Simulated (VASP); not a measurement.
Crystal: Os.

```
Os
1.0
     2.73410    0.00000    0.00000
    -1.36705    2.36780    0.00000
     0.00000    0.00000    4.31970
Os
2
Direct
  0.33333 0.66667 0.25000
  0.66667 0.33333 0.75000
```

| Quantity | Value |
| --- | --- |
| Program | VASP 6.6.1 |
| Task | relaxation of cell and atoms |
| Functional | LDA |
| Potentials or basis | VASP PAW LDA potentials, release 64 (Os) |
| Cutoff | 600 eV |
| k mesh | 9 × 9 × 5 |
| Occupations | gaussian, width 0.1 eV |
| Spin | no spin polarisation |

At the start: pressure -8.1 GPa; volume 13.98 Å³/atom.

How do energy, volume and symmetry change on relaxing?

Over 9 steps the energy falls by 6.6 meV/atom and the volume is 13.73 Å³/atom (-1.8 %); space group P6_3/mmc (No. 194, to 0.1 Å) before and after.

Step by step:
| step | energy change (eV) | largest force (eV/Å) | pressure (GPa) | volume (Å³) |
| --- | --- | --- | --- | --- |
| 1 | 0.0000 | 0.0000 | -8.06 | 27.96 |
| 2 | 0.2922 | 0.0000 | 47.50 | 25.21 |
| 3 | -0.0131 | 0.0000 | -0.34 | 27.47 |
| 4 | -0.0131 | 0.0000 | -0.03 | 27.45 |
| 5 | -0.0131 | 0.0000 | 0.13 | 27.44 |
| 6 | -0.0131 | 0.0000 | 0.13 | 27.44 |
| 7 | -0.0132 | 0.0000 | 0.13 | 27.44 |
| 8 | -0.0131 | 0.0000 | -0.42 | 27.48 |
| 9 | -0.0132 | 0.0000 | 0.00 | 27.45 |

Final structure:
```
Os
1.0
     2.71601    0.00000    0.00000
    -1.35801    2.35214    0.00000
     0.00000    0.00000    4.29696
Os
2
Cartesian
  0.0000 1.5681 1.0742
  1.3580 0.7840 3.2227
```

Run time: the LDA cell relaxation behind this (2 atoms in its input) needed 90 s of wall time on one MPI rank of Intel Xeon (Emerald Rapids). Launch command: `mpirun -np 1 vasp_std > vasp.out`. The host was shared, so the time is rough.
